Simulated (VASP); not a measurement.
# SiC (F-43m) in VASP: notebook

SiC is run at these levels: r2SCAN, PBE; tasks: single point.

Program: VASP 6.6.1. These are calculated values, not measurements. Logs are shortened: lines on timing, memory, paths and dates and some standing lists are left out, and cuts for length are marked.

## 1. The cell of the first run

It takes space group F-43m (No. 216, cubic). Conventional cell: a = 4.356 Å, b = 4.356 Å, c = 4.356 Å, α = 90.00°, β = 90.00°, γ = 90.00°. Within 2.5 Å of Si (site symmetry -43m) lie 4 C at 1.89 Å. C (site symmetry -43m) has 4 Si at 1.89 Å within 2.5 Å.

## 2. Single point, r2SCAN

Input file POSCAR:

```
SiC
1.0
    0.0000000000      2.1780523510      2.1780523510
    2.1780523510      0.0000000000      2.1780523510
    2.1780523510      2.1780523510      0.0000000000
Si C
1 1
Direct
    0.0000000000      0.0000000000      0.0000000000
    0.2500000000      0.2500000000      0.2500000000
```

Input file INCAR.step1:

```
ALGO     = Normal         # electronic algorithm
EDIFF    = 1E-4           # SCF threshold, eV
ENCUT    = 520            # plane-wave cutoff, eV
GGA      = PE             # functional
ISMEAR   = 0              # smearing method
LASPH    = True           # aspherical terms in the spheres
LCHARG   = False          # write CHGCAR
LREAL    = False          # projectors in reciprocal space
LWAVE    = True           # write WAVECAR
NBANDS   = 11             # bands
NELM     = 100            # most SCF steps
PREC     = Accurate       # precision mode
SIGMA    = 0.01           # smearing width, eV
```

Input file INCAR.step2:

```
ALGO     = Normal         # electronic algorithm
EDIFF    = 1E-7           # SCF threshold, eV
ENCUT    = 520            # plane-wave cutoff, eV
ISIF     = 2              # what is computed and relaxed
ISMEAR   = 0              # smearing method
ISTART   = 1            
LASPH    = True           # aspherical terms in the spheres
LCHARG   = False          # write CHGCAR
LMIXTAU  = True         
LREAL    = False          # projectors in reciprocal space
LWAVE    = False          # write WAVECAR
METAGGA  = R2SCAN         # meta-GGA
NBANDS   = 11             # bands
NELM     = 100            # most SCF steps
PREC     = Accurate       # precision mode
SIGMA    = 0.01           # smearing width, eV
```

Input file KPOINTS:

```
k-points
0
Gamma
  6 6 6
```

Potentials or basis: VASP PAW PBE potentials, release 64 (Si, C).

Launch:

```
cat potpaw_PBE.64/Si/POTCAR potpaw_PBE.64/C/POTCAR > POTCAR
cp INCAR.step1 INCAR
mpirun -np 1 vasp_std > vasp.out
cp INCAR.step2 INCAR
mpirun -np 1 vasp_std > vasp.out
```

OUTCAR:

```text
EDIFF = 1E-7
   ENCUT = 520
   ISIF = 2
   ISMEAR = 0
   ISTART = 1
   LASPH = True
   LREAL = False
   METAGGA = R2SCAN
   NELM = 100
   PREC = Accurate

 ion  position               nearest neighbor table
   1  0.000  0.000  0.000-   2 1.89   2 1.89   2 1.89   2 1.89
   2  0.250  0.250  0.250-   1 1.89   1 1.89   1 1.89   1 1.89

  LATTYP: Found a face centered cubic cell.
 ALAT       =     4.3561047020

  Lattice vectors:

 A1 = (   0.0000000000,   2.1780523510,   2.1780523510)
 A2 = (   2.1780523510,   0.0000000000,   2.1780523510)
 A3 = (   2.1780523510,   2.1780523510,   0.0000000000)

Analysis of symmetry for initial positions (statically):
=====================================================================
 Subroutine PRICEL returns:
 Original cell was already a primitive cell.

 Routine SETGRP: Setting up the symmetry group for a
 face centered cubic supercell.

 Subroutine GETGRP returns: Found 24 space group operations
 (whereof 24 operations were pure point group operations)
 out of a pool of 48 trial point group operations.

The static configuration has the point symmetry T_d .

Analysis of symmetry for dynamics (positions and initial velocities):
=====================================================================
 Subroutine PRICEL returns:
 Original cell was already a primitive cell.

 Routine SETGRP: Setting up the symmetry group for a
 face centered cubic supercell.

 Subroutine GETGRP returns: Found 24 space group operations
 (whereof 24 operations were pure point group operations)
 out of a pool of 48 trial point group operations.

The dynamic configuration has the point symmetry T_d .

 Subroutine INISYM returns: Found 24 space group operations
 (whereof 24 operations are pure point group operations),
 and found     1 'primitive' translations

----------------------------------------------------------------------------------------

                                     Primitive cell

  volume of cell :      20.6650

  direct lattice vectors                    reciprocal lattice vectors
     0.000000000  2.178052351  2.178052351    -0.229562894  0.229562894  0.229562894
     2.178052351  0.000000000  2.178052351     0.229562894 -0.229562894  0.229562894
     2.178052351  2.178052351  0.000000000     0.229562894  0.229562894 -0.229562894

  length of vectors
     3.080231174  3.080231174  3.080231174     0.397614595  0.397614595  0.397614595

  position of ions in fractional coordinates (direct lattice)
[... 76 lines left out ...]
   ISIF   =      2    stress and relaxation
   ISYM   =      2    0-nonsym 1-usesym 2-fastsym
   POTIM  = 0.5000    time-step for ionic-motion
   TEBEG  =    0.0;   TEEND  =   0.0 temperature during run
   PSTRESS=    0.0 pullay stress
   NELECT =       8.0000    total number of electrons
   NUPDOWN=      -1.0000    fix difference up-down
   EMIN   =  10.00;   EMAX   =-10.00  energy-range for DOS
   EFERMI =   0.00;   METHOD = LEGACY
   ISMEAR =     0;   SIGMA  =   0.01  broadening in eV -4-tet -1-fermi 0-gaus
   EFERMI_NEDOS =   21; number of points for ismear=-14 and -15
   IALGO  =     38    algorithm
   IMIX   =      4    mixing-type and parameters
     AMIX     =   0.40;   BMIX     =  1.00
     AMIX_MAG =   1.60;   BMIX_MAG =  1.00
  volume/ion in A,a.u.               =      10.33        69.73
  Fermi-wavevector in a.u.,A,eV,Ry     =   1.193145  2.254717 19.369182  1.423595
  Thomas-Fermi vector in A             =   2.329166
   LORBIT       =      0    0 simple, 1 ext, 2 COOP (PROOUT), +10 PAW based schemes
   METAGGA = R2SCAN    functional components
   LHFCALC =     F    Hartree Fock is set to
   AEXX    =    0.0000 exact exchange contribution
   IVDW    =     0    specifies the selected vdW correction
   LEPSILON=     F    determine dielectric tensor
   LRPA    =     F    only Hartree local field effects (RPA)
 non-spin polarized calculation
 Gauss-broadening in eV      SIGMA  =   0.01
  energy-cutoff  :      520.00
  volume of cell :       20.66
 maximum number of plane-waves:       568
   NGX = 11   NGY = 11   NGZ = 11

 number of electron       8.0000001 magnetization

 Free energy of the ion-electron system (eV)
  ---------------------------------------------------
  ext. energy  EPLUGINS =         0.00000000
  ---------------------------------------------------
  free energy    TOTEN  =       -19.31733823 eV

  energy without entropy =      -19.31733823  energy(sigma->0) =      -19.31733823

 E-fermi :   8.1220     XC(G=0): -11.9381

 val. band max:        8.0031495277   @ k =   0.0000   0.0000   0.0000
 cond. band min:       9.7224746835   @ k =   0.5000   0.5000   0.0000
 fundamental gap:      1.7193251558
 Fermi energy:         8.1219956953

 k-point     1 :       0.0000    0.0000    0.0000
  band No.  band energies     occupation
      1      -8.1889      2.00000
      2       8.0031      2.00000
      3       8.0031      2.00000
      4       8.0031      2.00000
      5      14.8528      0.00000
      6      15.8568      0.00000
      7      15.8568      0.00000
      8      15.8568      0.00000
      9      23.2141      0.00000
     10      23.2141      0.00000
     11      25.7814      0.00000
[... 197 lines left out ...]
 k-point    16 :      -0.3333    0.5000    0.1667
  band No.  band energies     occupation
      1      -2.9334      2.00000
      2       0.4799      2.00000
      3       3.3195      2.00000
      4       3.4893      2.00000
      5      12.4447      0.00000
      6      15.7001      0.00000
      7      19.6405      0.00000
      8      21.1329      0.00000
      9      23.3044      0.00000
     10      26.8650      0.00000
     11      30.3697      0.00000

------------------------ aborting loop because EDIFF is reached ----------------------------------------

  FORCE on cell =-STRESS in cart. coord.  units (eV):
  Direction    XX          YY          ZZ          XY          YZ          ZX
  --------------------------------------------------------------------------------------
  -------------------------------------------------------------------------------------
  Total       -0.0156996     -0.0156996     -0.0156996     -0.0000000      0.0000000      0.0000000
  in kB       -1.2172049     -1.2172049     -1.2172049     -0.0000000      0.0000000      0.0000000
  external PRESSURE =      -1.2172049 kB  Pullay stress =       0.0000000 kB

 VOLUME and BASIS-vectors are now :
 -----------------------------------------------------------------------------
  energy-cutoff  :      520.00
  volume of cell :       20.66
      direct lattice vectors                 reciprocal lattice vectors
     0.000000000  2.178052351  2.178052351    -0.229562894  0.229562894  0.229562894
     2.178052351  0.000000000  2.178052351     0.229562894 -0.229562894  0.229562894
     2.178052351  2.178052351  0.000000000     0.229562894  0.229562894 -0.229562894

 POSITION                                       TOTAL-FORCE (eV/Angst)
 -----------------------------------------------------------------------------------
      0.00000      0.00000      0.00000         0.000000      0.000000      0.000000
      1.08903      1.08903      1.08903        -0.000000     -0.000000     -0.000000
 -----------------------------------------------------------------------------------
    total drift:                               -0.000001     -0.000001     -0.000001

  FREE ENERGIE OF THE ION-ELECTRON SYSTEM (eV)
  ---------------------------------------------------
  free  energy   TOTEN  =       -19.3173382342 eV

  energy  without entropy=      -19.3173382342  energy(sigma->0) =      -19.31733823
```

OSZICAR.step1:

```text
N       E                     dE             d eps       ncg     rms          rms(c)
DAV:   1     0.479386953966E+01    0.47939E+01   -0.39092E+03   355   0.608E+02
DAV:   2    -0.162938600792E+02   -0.21088E+02   -0.20175E+02   421   0.113E+02
DAV:   3    -0.169105236992E+02   -0.61666E+00   -0.61583E+00   433   0.166E+01
DAV:   4    -0.169128269678E+02   -0.23033E-02   -0.23031E-02   393   0.130E+00
DAV:   5    -0.169128374215E+02   -0.10454E-04   -0.10454E-04   427   0.785E-02    0.883E+00
DAV:   6    -0.151050759726E+02    0.18078E+01   -0.64665E+00   388   0.114E+01    0.391E+00
DAV:   7    -0.150540319392E+02    0.51044E-01   -0.39271E-01   427   0.357E+00    0.179E+00
DAV:   8    -0.150462953165E+02    0.77366E-02   -0.20645E-02   391   0.956E-01    0.166E-01
DAV:   9    -0.150464064757E+02   -0.11116E-03   -0.16001E-03   423   0.229E-01    0.113E-01
DAV:  10    -0.150465195378E+02   -0.11306E-03   -0.23956E-04   383   0.939E-02    0.254E-02
DAV:  11    -0.150465213619E+02   -0.18241E-05   -0.39551E-05   230   0.331E-02
   1 F= -.15046521E+02 E0= -.15046521E+02  d E =-.298851E-16
```

It took 29 s on 1 thread of Intel Xeon Platinum 8375C at 2.90GHz (Ice Lake), shared host; peak memory 0.13 GiB.

Results:

* Free energy: -19.3173 eV
* Pressure: -0.1 GPa
* Band gap on the k mesh: 1.72 eV (least direct gap 5.06 eV)

Levels at points of the mesh, in eV from the valence-band top:
```csv
k point,band 1,band 2,band 3,band 4,band 5,band 6,band 7,band 8
"(0.00, 0.00, 0.00)",-16.19,0.00,0.00,0.00,6.85,7.85,7.85,7.85
"(0.50, 0.00, 0.00)",-12.56,-8.83,-1.11,-1.11,6.00,7.75,7.75,10.96
"(0.50, 0.50, 0.00)",-11.10,-8.06,-3.34,-3.34,1.72,4.82,15.14,15.14
```

Caveat: the PAW data sets were made with another functional, which shifts forces and pressure a little.

## 3. Single point, PBE

Input file INCAR:

```
SYSTEM = SiC
PREC = Accurate
ENCUT = 520
EDIFF = 1E-6
ISMEAR = 0
SIGMA = 0.01
LREAL = .FALSE.
LASPH = .TRUE.
NELM = 80
ALGO = Normal
ISIF = 2
LWAVE = .FALSE.
LCHARG = .FALSE.
GGA = PE
NBANDS = 11
```

Input file KPOINTS:

```
Automatic mesh
0
G
  10 10 10
  0 0 0
```

POSCAR is that of step 2.

Potentials or basis: VASP PAW PBE potentials, release 64 (Si, C).

Launch:

```
cat potpaw_PBE.64/Si/POTCAR potpaw_PBE.64/C/POTCAR > POTCAR
mpirun -np 1 vasp_std > vasp.out
```

Run time: 13 s. Hardware: 1 thread of Intel Xeon Platinum 8375C at 2.90GHz (Ice Lake), shared host; peak memory 0.13 GiB.

Results (log left out):

* Free energy: -15.0571 eV
* Pressure: 3.5 GPa
* Band gap on the k mesh: 1.36 eV (least direct gap 4.54 eV)

Levels at points of the mesh, in eV from the valence-band top:
```
           k point  band 1  band 2  band 3  band 4  band 5  band 6  band 7  band 8  band 9
(0.00, 0.00, 0.00)  -15.41    0.00    0.00    0.00    6.25    7.32    7.32    7.32   14.51
(0.50, 0.00, 0.00)  -11.84   -8.54   -1.05   -1.05    5.45    7.23    7.23   10.06   16.21
(0.50, 0.50, 0.00)  -10.39   -7.80   -3.19   -3.19    1.36    4.33   14.05   14.05   14.80
```

Caveat: the cell stands under pressure. A k mesh can miss the band edges.
